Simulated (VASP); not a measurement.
Set up this calculation in VASP 6.6.1, as the native input.

```
Task                   : single point
Functional             : PBE
Potentials or basis    : VASP PAW PBE potentials, release 64 (C)
Cutoff                 : 600 eV
k mesh                 : 8 × 8 × 2, shifted
Occupations            : fermi-dirac, width 0.1 eV
Spin                   : no spin polarisation
Dipole correction      : no
Further INCAR settings : ALGO = Normal; EDIFF = 1e-06; NBANDS = 11; ISYM = 0
```

The structure of C lies in POSCAR:

```
C
1.0
    2.4561701600      0.0000000000      0.0000000000
   -1.2280850800      2.1271057600      0.0000000000
    0.0000000000      0.0000000000      8.5238033600
C
2
Direct
    0.3333333300      0.6666666682      0.0000000000
    0.6666666700      0.3333333318      0.0000000000
```

These files were run (other wordings do the same):

INCAR

```
SYSTEM = C
ALGO = Normal
EDIFF = 1E-6
ENCUT = 600
GGA = PE
GGA_COMPAT = .False.
ISIF = 2
ISMEAR = -1
ISYM = 0
LASPH = .True.
LCHARG = .False.
LREAL = .False.
LWAVE = .False.
NBANDS = 11
NELM = 120
PREC = Accurate
SIGMA = 0.1
```

KPOINTS

```
Automatic mesh
0
Gamma
  8 8 2
  0.5 0.5 0.5
```

Potentials or basis: VASP PAW PBE potentials, release 64 (C).

Launch:

```bash
$ cat potpaw_PBE.64/C/POTCAR > POTCAR
$ mpirun -np 1 vasp_std > vasp.out
```

It took 81 s on 1 thread of Intel(R) Xeon(R) Platinum 8375C CPU @ 2.90GHz (Ice Lake), with other jobs on the host, peak memory 0.22 GiB.
